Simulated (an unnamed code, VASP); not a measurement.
## One calculation of Nb, two programs

Contents of INCAR:

```
SYSTEM = Nb
ALGO = Normal ; DIPOL = 0.5 0.5 0.500
EDIFF = 1E-6 ; ENCUT = 400
GGA = PS ; GGA_COMPAT = .FALSE.
IDIPOL = 3 ; ISIF = 2
ISMEAR = 1 ; LASPH = .TRUE.
LCHARG = .FALSE. ; LDIPOL = .TRUE.
LREAL = .FALSE. ; LWAVE = .FALSE.
NBANDS = 54 ; NELM = 120
NELMDL = -8 ; PREC = Accurate
SIGMA = 0.1
```

Contents of KPOINTS:

```
k-points
0
G
  14 14 1
  0 0 0
```

POSCAR

```
Nb
1.0
    3.2706235890      0.0000000000      0.0000000000
    1.6353117940      2.3126801180      0.0000000000
    0.0000000000      0.0000000000     29.8760807110
Nb
7
Direct
    0.0000000000      0.0000000000      0.2677727403
    0.5000000000      1.0000000000      0.3451818268
    0.0000000000      0.0000000000      0.4225909134
    0.5000000000      1.0000000000      0.5000000000
    0.0000000000      0.0000000000      0.5774090866
    0.5000000000      1.0000000000      0.6548181732
    0.0000000000      0.0000000000      0.7322272597
```

Input for the unnamed code:

```yaml
crystal:
  lattice:
    - [3.270623589, 0.0, 0.0]
    - [1.635311794, 2.312680118, 0.0]
    - [0.0, 0.0, 29.876080711]
  atoms:
    - { symbol: Nb, position: [0.0, 0.0, 0.2677727403] }
    - { symbol: Nb, position: [0.5, 1.0, 0.3451818268] }
    - { symbol: Nb, position: [0.0, 0.0, 0.4225909134] }
    - { symbol: Nb, position: [0.5, 1.0, 0.5] }
    - { symbol: Nb, position: [0.0, 0.0, 0.5774090866] }
    - { symbol: Nb, position: [0.5, 1.0, 0.6548181732] }
    - { symbol: Nb, position: [0.0, 0.0, 0.7322272597] }
kpoints:
  mp_grid: { grid: [14, 14, 1] }
scf:
  occupations: { method: cold, width: 0.1 }
hamiltonian:
  xc: pbesol
  pseudopotentials: { kind: paw }
output:
  forces: true
  stress: false
  populations: false
efield:
  axis: 3
  dipole_correction: true
```

Alike in both runs: task single point; functional PBEsol; k mesh 14 × 14 × 1; no spin polarisation.

|  | VASP | unnamed code |
| --- | --- | --- |
| version | VASP 6.6.1 | unnamed code |
| potentials or method | VASP PAW PBE potentials, release 64 (Nb_sv) | plane-wave PAW, scalar-relativistic |
| plane-wave cutoff (eV) | 400 | 420 |
| occupations | methfessel-paxton of order 1, width 0.1 eV | cold, width 0.1 eV |
| valence electrons in the cell | 91 | 91 |

```tsv
	VASP	unnamed code	unnamed code less VASP
rms of the force components (eV/Å)	0.170	0.166	-0.0041
```

VASP's potentials were made for PBE, not for PBEsol. Atom by atom the forces differ by 0.004 eV/Å (rms over components).

Cost of the runs:

|  | unnamed code | VASP |
| --- | --- | --- |
| wall time | 20 s | not given |
| run on | 2 threads | 1 core |
| processor | Intel Xeon at 2.3 GHz | AMD EPYC 7R43 (Zen 3) |
| launch command | `dft run input.yaml --threads 2 --pin off --max-ram 4096MiB --backend cpu --events-out ev --progress --plain --runs-dir out` | `mpirun -np 1 vasp_std > vasp.out` |

Each time is that of a single run on a shared host, so it is rough. A time includes anything else that the run computed. The unnamed code was a development build. These times show the scale of the cost.
